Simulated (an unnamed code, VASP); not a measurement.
# TiO2 in VASP and in the unnamed code

The input INCAR:

```
  PREC = Accurate
  ENCUT = 520
  EDIFF = 1E-6
  ISMEAR = -1
  SIGMA = 0.02
  LREAL = F
  LASPH = T
  NELM = 80
  ALGO = Normal
  ISIF = 2
  LWAVE = F
  LCHARG = F
  GGA = PE
  NBANDS = 33
```

KPOINTS

```
Automatic mesh
0
Gamma
  10 10 10
```

File POSCAR:

```
TiO2
1.0
   -1.9644547630      1.9644547630      4.5663733308
    1.9644547630     -1.9644547630      4.5663733308
    1.9644547630      1.9644547630     -4.5663733308
Ti O
2 4
Direct
    0.7500000000      0.2500000000      0.5000000000
    0.0000000000      0.0000000000      0.0000000000
    0.5369813371      0.0369813371      0.5000000000
    0.7869813371      0.7869813371      0.0000000000
    0.2130186629      0.2130186629      0.0000000000
    0.9630186629      0.4630186629      0.5000000000
```

Input for the unnamed code:

```yaml
crystal:
  lattice:
    - [-1.964454763, 1.964454763, 4.5663733308]
    - [1.964454763, -1.964454763, 4.5663733308]
    - [1.964454763, 1.964454763, -4.5663733308]
  atoms:
    - { symbol: Ti, position: [0.75, 0.25, 0.5] }
    - { symbol: Ti, position: [0.0, 0.0, 0.0] }
    - { symbol: O, position: [0.5369813371, 0.0369813371, 0.5] }
    - { symbol: O, position: [0.7869813371, 0.7869813371, 0.0] }
    - { symbol: O, position: [0.2130186629, 0.2130186629, 0.0] }
    - { symbol: O, position: [0.9630186629, 0.4630186629, 0.5] }
kpoints:
  mp_grid: { grid: [10, 10, 10] }
  band_path:
    path:
      - [0.0, 0.0, 0.0]
      - [0.0, 0.0, 0.5]
      - [0.25, 0.25, 0.25]
      - [0.0, 0.5, 0.0]
      - [0.5, 0.5, -0.5]
      - [0.2888485976, 0.7111514024, -0.2888485976]
      - [-0.2888485976, 0.2888485976, 0.2888485976]
      - [-0.0776971953, 0.0776971953, 0.5]
      - [0.5, 0.5, -0.0776971953]
      - [0.3, 0.3, -0.3]
      - [0.0, 0.0, 0.453125]
    npoints: 1
hamiltonian:
  xc: pbe
scf:
  occupations: { method: fermi_dirac, width: 0.02 }
  n_extra_bands: 5
output:
  forces: true
  stress: true
  eigenvalues: true
```

Change from the starting cell: epitaxial_xy strain +4.0%.

Alike in both runs: task single point; functional PBE; k mesh 10 × 10 × 10; occupations fermi-dirac, width 0.02 eV; no spin polarisation.

|  | VASP | unnamed code |
| --- | --- | --- |
| version | VASP 6.6.1 | unnamed code |
| potentials or method | VASP PAW PBE potentials, release 64 (Ti_sv, O) | plane waves, PAW |
| plane-wave cutoff (eV) | 520 | 420 |
| valence electrons in the cell | 48 | 48 |

VASP gave:

| Property | Result |
| --- | --- |
| gap on the k mesh at the Fermi level (eV) | 1.87 |
| pressure (GPa) | -2.6 |
| traceless stress, the component that is largest in VASP (GPa) | 8.30 |
| rms of the force components (eV/Å) | 0.082 |

What did the unnamed code give for the same quantities?

gap on the k mesh at the Fermi level (eV): 1.89; pressure (GPa): -3.3; traceless stress, the component that is largest in VASP (GPa): 8.03; rms of the force components (eV/Å): 0.062.

Atom by atom the forces differ by 0.019 eV/Å (rms over components).

Time and hardware:

|  | VASP | unnamed code |
| --- | --- | --- |
| wall time | not given | 5.7 s |
| run on | 1 core | 2 threads |
| processor | Intel Xeon 8259CL | AMD EPYC 7R13 (Zen 3) |
| launch command | `mpirun -np 1 vasp_std > vasp.out` | `dft run input.yaml --threads 2 --pin off --max-ram 20275MiB --backend cpu --events-out ev --progress --plain --runs-dir out` |

Each run was timed once on a host shared with other jobs, which can slow it. A run may also have computed things that aren't shown. The unnamed code was a development build.
